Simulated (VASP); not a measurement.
Write the native input for VASP 6.6.1 that does the following.

```
Task                   : single point
Functional             : PBEsol
Potentials or basis    : VASP PAW PBE potentials, release 64 (Zn, Li_sv)
Cutoff                 : 520 eV
k mesh                 : 3 × 2 × 3
Occupations            : fermi-dirac, width 0.05 eV
Spin                   : no spin polarisation
Dipole correction      : no
Further INCAR settings : ALGO = Normal; EDIFF = 1e-06; NBANDS = 86
```

The structure of LiZn12 (a cell with a defect) lies in POSCAR:

```
LiZn12
1.0
    5.3200000000      0.0000000000      0.0000000000
   -3.9900000000      6.9108830000      0.0000000000
    0.0000000000      0.0000000000      4.9369600000
Zn Li
12 1
Direct
   -0.0879258830      0.1132416798      0.0581329401
    0.2109367786      0.1807728477      0.5397856171
   -0.0464151464      0.4684640154     -0.0027749870
    0.1746465832      0.6190525871      0.5611347874
   -0.6085072789      0.4478298938      0.2530504602
    0.3714149756      0.9383026742      0.2705308530
    0.6182887470     -0.0182465830     -0.3319654200
    0.8352413926      0.2903970448      0.4654888838
    0.4848072696      0.2259335023      0.0000810215
    0.5859802912      0.5288759772      0.7171214675
    0.4444903412      0.7296462695      0.0402069290
    0.8479547364      0.7426113277      0.3219795178
    0.9686020342      0.8511936897      0.8614207934
```

One way to write it, as run:

INCAR

```
SYSTEM = LiZn12
PREC = Accurate
ENCUT = 520
EDIFF = 1E-6
ISMEAR = -1
SIGMA = 0.05
LREAL = .False.
LASPH = .True.
NELM = 100
ALGO = Normal
ISIF = 2
LWAVE = .False.
LCHARG = .False.
GGA = PS
NBANDS = 86
```

KPOINTS

```
Automatic mesh
0
Gamma
  3 2 3
  0 0 0
```

Potentials or basis: VASP PAW PBE potentials, release 64 (Zn, Li_sv).

Launch:

```console
$ cat potpaw_PBE.64/Zn/POTCAR potpaw_PBE.64/Li_sv/POTCAR > POTCAR
$ mpirun -np 1 vasp_std > vasp.out
```

It gave:

The largest force is 1.966 eV/Å and the band gap on the k mesh is zero (an odd number of electrons rules out a gap without spin polarisation).

Caveat: the k points lie up to 0.45 Å⁻¹ apart, too coarse for converged energies and pressures of a metal; the atoms stand as in a frame of molecular dynamics; the PAW data sets were made with another functional, which shifts forces and pressure a little.

It took 2.8 min on 1 thread of AMD EPYC 9R45 96-Core Processor (Zen 5), on a shared host, peak memory 0.31 GiB.
